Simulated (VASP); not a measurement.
# YbTl2ClO4 (P4/mmm) in VASP: single point with r2SCAN

Aim: the single point of YbTl2ClO4 with r2SCAN.

All numbers are computed with VASP 6.6.1; they aren't measurements. Logs are shortened: lines on timing, memory, paths and dates and some standing lists are left out, and cuts for length are marked.

## Step 1: The cell of the first run

The structure is tetragonal, space group P4/mmm (No. 123). Conventional cell: a = 3.915 Å, b = 3.915 Å, c = 8.446 Å, α = 90.00°, β = 90.00°, γ = 90.00°. Within 3.1 Å of Yb (site symmetry 4/mmm) lie 8 O at 2.36 Å. Tl (site symmetry 4mm) has 4 O at 2.19 Å within 2.9 Å. Within 2.9 Å of O (site symmetry 2mm) lie 2 Tl at 2.19 Å and 2 Yb at 2.36 Å and 5 O at 2.63 to 2.77 Å. Within 4.4 Å of Cl (site symmetry 4/mmm) lie 8 Tl at 3.37 Å and 8 O at 3.51 Å and 4 Cl at 3.92 Å and 2 Yb at 4.22 Å.

## Step 2: Single point, r2SCAN

The input, POSCAR:

```
YbTl2ClO4
1.0
    3.9150835513      0.0000000000      0.0000000000
    0.0000000000      3.9150835513      0.0000000000
    0.0000000000      0.0000000000      8.4461532532
Yb Tl O Cl
1 2 4 1
Direct
    0.0000000000      0.0000000000      0.0000000000
    0.5000000000      0.5000000000      0.7270145549
    0.5000000000      0.5000000000      0.2729854451
    0.5000000000      0.0000000000      0.8442739036
    0.0000000000      0.5000000000      0.8442739036
    0.5000000000      0.0000000000      0.1557260964
    0.0000000000      0.5000000000      0.1557260964
    0.0000000000      0.0000000000      0.5000000000
```

The input, INCAR.step1:

```
PREC     = Accurate       # precision mode
ENCUT    = 880            # plane-wave cutoff, eV
ISMEAR   = -1             # smearing method
SIGMA    = 0.1            # smearing width, eV
LREAL    = False          # projectors in reciprocal space
LASPH    = True           # aspherical terms in the spheres
NELM     = 300            # most SCF steps
NBANDS   = 50             # bands
GGA      = PE             # functional
ALGO     = All            # electronic algorithm
EDIFF    = 1E-5           # SCF threshold, eV
LWAVE    = True           # write WAVECAR
LCHARG   = False          # write CHGCAR
GGA_COMPAT= False        
LMAXMIX  = 6              # l up to which the mixer works
ISEARCH  = 1            
KPAR     = 4
```

The input, INCAR.step2:

```
PREC     = Accurate       # precision mode
ENCUT    = 880            # plane-wave cutoff, eV
EDIFF    = 1E-6           # SCF threshold, eV
ISMEAR   = -1             # smearing method
SIGMA    = 0.1            # smearing width, eV
LREAL    = False          # projectors in reciprocal space
LASPH    = True           # aspherical terms in the spheres
NELM     = 300            # most SCF steps
ALGO     = All            # electronic algorithm
ISIF     = 2              # what is computed and relaxed
LWAVE    = False          # write WAVECAR
LCHARG   = True           # write CHGCAR
METAGGA  = R2SCAN         # meta-GGA
LMIXTAU  = True         
LVHAR    = True         
NBANDS   = 50             # bands
ISTART   = 1            
GGA_COMPAT= False        
LMAXMIX  = 6              # l up to which the mixer works
ISEARCH  = 1            
KPAR     = 4
```

The input, KPOINTS:

```
regular mesh
0
Gamma
  5 5 2
```

Potentials or basis: VASP PAW PBE potentials, release 64 (Yb, Tl_d, O, Cl).

The run is started by

```bash
cat potpaw_PBE.64/Yb/POTCAR potpaw_PBE.64/Tl_d/POTCAR potpaw_PBE.64/O/POTCAR potpaw_PBE.64/Cl/POTCAR > POTCAR
cp INCAR.step1 INCAR
mpirun -np 4 vasp_std > vasp.out
cp INCAR.step2 INCAR
mpirun -np 4 vasp_std > vasp.out
```

OUTCAR:

```text
PREC = Accurate
   ENCUT = 880
   EDIFF = 1E-6
   ISMEAR = -1
   LREAL = False
   LASPH = True
   NELM = 300
   ISIF = 2
   METAGGA = R2SCAN
   ISTART = 1

 ion  position               nearest neighbor table
   1  0.000  0.000  0.000-   4 2.36   5 2.36   6 2.36   7 2.36   5 2.36   7 2.36   4 2.36   6 2.36
                             2 3.60   3 3.60   2 3.60   3 3.60   2 3.60   3 3.60   2 3.60   3 3.60
   2  0.500  0.500  0.727-   4 2.19   5 2.19   4 2.19   5 2.19   8 3.37   8 3.37   8 3.37   8 3.37
                             1 3.60   1 3.60   1 3.60   1 3.60   3 3.83
   3  0.500  0.500  0.273-   6 2.19   7 2.19   6 2.19   7 2.19   8 3.37   8 3.37   8 3.37   8 3.37
                             1 3.60   1 3.60   1 3.60   1 3.60   2 3.83
   4  0.500  0.000  0.844-   2 2.19   2 2.19   1 2.36   1 2.36
   5  0.000  0.500  0.844-   2 2.19   2 2.19   1 2.36   1 2.36
   6  0.500  0.000  0.156-   3 2.19   3 2.19   1 2.36   1 2.36
   7  0.000  0.500  0.156-   3 2.19   3 2.19   1 2.36   1 2.36
   8  0.000  0.000  0.500-   2 3.37   3 3.37   2 3.37   3 3.37   2 3.37   3 3.37   2 3.37   3 3.37

  LATTYP: Found a simple tetragonal cell.
 ALAT       =     3.9150835513
 C/A-ratio  =     2.1573366552

  Lattice vectors:

 A1 = (   3.9150835513,   0.0000000000,   0.0000000000)
 A2 = (   0.0000000000,   3.9150835513,   0.0000000000)
 A3 = (   0.0000000000,   0.0000000000,   8.4461532532)

Analysis of symmetry for initial positions (statically):
=====================================================================
 Subroutine PRICEL returns:
 Original cell was already a primitive cell.

 Routine SETGRP: Setting up the symmetry group for a
 simple tetragonal supercell.

 Subroutine GETGRP returns: Found 16 space group operations
 (whereof 16 operations were pure point group operations)
 out of a pool of 16 trial point group operations.

The static configuration has the point symmetry D_4h.

Analysis of symmetry for dynamics (positions and initial velocities):
=====================================================================
 Subroutine PRICEL returns:
 Original cell was already a primitive cell.

 Routine SETGRP: Setting up the symmetry group for a
 simple tetragonal supercell.

 Subroutine GETGRP returns: Found 16 space group operations
 (whereof 16 operations were pure point group operations)
 out of a pool of 16 trial point group operations.

The dynamic configuration has the point symmetry D_4h.

[... 101 lines left out ...]
   IBRION =     -1    ionic relax: 0-MD 1-quasi-New 2-CG
   NFREE  =      0    steps in history (QN), initial steepest desc. (CG)
   ISIF   =      2    stress and relaxation
   ISYM   =      2    0-nonsym 1-usesym 2-fastsym
   POTIM  = 0.5000    time-step for ionic-motion
   TEBEG  =    0.0;   TEEND  =   0.0 temperature during run
   PSTRESS=    0.0 pullay stress
   NELECT =      81.0000    total number of electrons
   NUPDOWN=      -1.0000    fix difference up-down
   EMIN   =  10.00;   EMAX   =-10.00  energy-range for DOS
   EFERMI =   0.00;   METHOD = LEGACY
   ISMEAR =    -1;   SIGMA  =   0.10  broadening in eV -4-tet -1-fermi 0-gaus
   EFERMI_NEDOS =   21; number of points for ismear=-14 and -15
   IALGO  =     58    algorithm
   IMIX   =      4    mixing-type and parameters
     AMIX     =   0.40;   BMIX     =  1.00
     AMIX_MAG =   1.60;   BMIX_MAG =  1.00
  volume/ion in A,a.u.               =      16.18       109.21
  Fermi-wavevector in a.u.,A,eV,Ry     =   1.400198  2.645991 26.674968  1.960555
  Thomas-Fermi vector in A             =   2.523182
   LORBIT       =      0    0 simple, 1 ext, 2 COOP (PROOUT), +10 PAW based schemes
   METAGGA = R2SCAN    functional components
   LHFCALC =     F    Hartree Fock is set to
   AEXX    =    0.0000 exact exchange contribution
   IVDW    =     0    specifies the selected vdW correction
   LEPSILON=     F    determine dielectric tensor
   LRPA    =     F    only Hartree local field effects (RPA)
 non-spin polarized calculation
  energy-cutoff  :      880.00
  volume of cell :      129.46
 maximum number of plane-waves:      7711
 NGX is ok and might be reduce to    40

 number of electron      80.9999998 magnetization

 Free energy of the ion-electron system (eV)
  ---------------------------------------------------
  ext. energy  EPLUGINS =         0.00000000
  ---------------------------------------------------
  free energy    TOTEN  =      -182.95971865 eV

  energy without entropy =     -182.75289934  energy(sigma->0) =     -182.85630899

 E-fermi :   3.2706     XC(G=0): -11.1463

 val. band max:        3.2202755691   @ k =   0.4000   0.2000   0.0000
 cond. band min:       3.2689284378   @ k =   0.2000   0.0000   0.0000
 fundamental gap:      0.0486528686
 Fermi energy:         3.2705807923

 k-point     1 :       0.0000    0.0000    0.0000
  band No.  band energies     occupation
      1     -48.9811      2.00000
      2     -20.5745      2.00000
      3     -20.3290      2.00000
      4     -20.3290      2.00000
      5     -15.7587      2.00000
      6     -14.9186      2.00000
[... 625 lines left out ...]
     49      11.4800      0.00000
     50      12.2712      0.00000

------------------------ aborting loop because EDIFF is reached ----------------------------------------

  FORCE on cell =-STRESS in cart. coord.  units (eV):
  Direction    XX          YY          ZZ          XY          YZ          ZX
  --------------------------------------------------------------------------------------
  -------------------------------------------------------------------------------------
  Total        0.5959488      0.5959488      0.2786260      0.0000000      0.0000000      0.0000000
  in kB        7.3752800      7.3752800      3.4481901      0.0000000      0.0000000      0.0000000
  external PRESSURE =       6.0662500 kB  Pullay stress =       0.0000000 kB

 VOLUME and BASIS-vectors are now :
 -----------------------------------------------------------------------------
  energy-cutoff  :      880.00
  volume of cell :      129.46
      direct lattice vectors                 reciprocal lattice vectors
     3.915083551  0.000000000  0.000000000     0.255422391  0.000000000  0.000000000
     0.000000000  3.915083551  0.000000000     0.000000000  0.255422391  0.000000000
     0.000000000  0.000000000  8.446153253     0.000000000  0.000000000  0.118397094

 POSITION                                       TOTAL-FORCE (eV/Angst)
 -----------------------------------------------------------------------------------
      0.00000      0.00000      0.00000         0.000000      0.000000      0.000000
      1.95754      1.95754      6.14048        -0.000000     -0.000000     -0.080836
      1.95754      1.95754      2.30568         0.000000     -0.000000      0.080836
      1.95754      0.00000      7.13087         0.000000      0.000000      0.018011
      0.00000      1.95754      7.13087         0.000000      0.000000      0.018011
      1.95754      0.00000      1.31529        -0.000000      0.000000     -0.018011
      0.00000      1.95754      1.31529         0.000000      0.000000     -0.018011
      0.00000      0.00000      4.22308         0.000000      0.000000      0.000000
 -----------------------------------------------------------------------------------
    total drift:                               -0.000000      0.000000      0.000000

  FREE ENERGIE OF THE ION-ELECTRON SYSTEM (eV)
  ---------------------------------------------------
  free  energy   TOTEN  =      -182.9597186491 eV

  energy  without entropy=     -182.7528728152  energy(sigma->0) =     -182.85629573
```

Run time: 11 min. Hardware: 4 MPI ranks of Intel Xeon Platinum 8488C (Sapphire Rapids), shared host; peak memory 0.65 GiB.

Results:

```yaml
Free_energy: -182.9597 eV
Pressure: 0.6 GPa
Largest_force: 0.081 eV/Å
Band_gap_on_the_k_mesh: zero (an odd number of electrons rules out a gap without spin polarisation)
```

Forces on the atoms (eV/Å):
```
Yb   0.000  0.000  0.000
Tl   0.000  0.000 -0.081
Tl   0.000  0.000  0.081
O    0.000  0.000  0.018
O    0.000  0.000  0.018
O    0.000  0.000 -0.018
O    0.000  0.000 -0.018
Cl   0.000  0.000  0.000
```

Stress tensor (GPa, compression positive):
```
0.74 0.00 0.00
0.00 0.74 0.00
0.00 0.00 0.34
```

Levels at points of the mesh, in eV from the Fermi level:
```csv
k point,band 38,band 39,band 40,band 41,band 42,band 43,band 44,band 45
"(0.00, 0.00, 0.00)",-0.77,-0.42,-0.17,-0.17,0.09,1.83,4.07,6.49
"(0.00, 0.00, 0.50)",-0.54,-0.17,-0.17,0.09,0.50,0.84,5.32,6.28
```

Caveat: the k points lie up to 0.37 Å⁻¹ apart, too coarse for converged energies and pressures of a metal; the PAW data sets were made with another functional, which shifts forces and pressure a little; spin-orbit coupling is left out, which moves the levels of the heavy elements; an odd number of electrons without spin polarisation forces a metal; a magnetic or distorted state may lie lower.

The gap in the log of VASP goes by the Fermi energy; the results here count the filled bands.